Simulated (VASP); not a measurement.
Here is a VASP 6.6.1 calculation.

File POSCAR:

```
CdSe
1.0
    0.0000000000      3.0668834126      3.0668834126
    3.0668834126      0.0000000000      3.0668834126
    3.0668834126      3.0668834126      0.0000000000
Cd Se
1 1
Direct
    0.0000000000      0.0000000000      0.0000000000
    0.2500000000      0.2500000000      0.2500000000
```

INCAR.step1

```
PREC = Accurate
ENCUT = 550
ISMEAR = 0
SIGMA = 0.01
LREAL = False
LASPH = True
NELM = 120
NBANDS = 16
GGA = PE
ALGO = Normal
EDIFF = 1E-5
LWAVE = True
LCHARG = False
GGA_COMPAT = False
```

INCAR.step2

```
PREC = Accurate
ENCUT = 550
EDIFF = 1E-6
ISMEAR = 0
SIGMA = 0.01
LREAL = False
LASPH = True
NELM = 120
ALGO = Normal
ISIF = 2
LWAVE = False
LCHARG = False
METAGGA = R2SCAN
LMIXTAU = True
NBANDS = 16
ISTART = 1
GGA_COMPAT = False
```

The input KPOINTS:

```
regular mesh
0
Gamma
  6 6 6
```

Potentials or basis: VASP PAW PBE potentials, release 64 (Cd, Se).

Command:

```sh
$ cat potpaw_PBE.64/Cd/POTCAR potpaw_PBE.64/Se/POTCAR > POTCAR
$ cp INCAR.step1 INCAR
$ mpirun -np 1 vasp_std > vasp.out
$ cp INCAR.step2 INCAR
$ mpirun -np 1 vasp_std > vasp.out
```

Predict the pressure.

0.2 GPa.

Predict the band gap on the k mesh.

1.03 eV.

Caveat: the PAW data sets were made with another functional, which shifts forces and pressure a little.

Cost: the r2SCAN single point behind this (2 atoms in its input) took 80 s of wall time on one MPI rank of Intel Xeon 8481C. The host was shared with other jobs, which can slow a run.
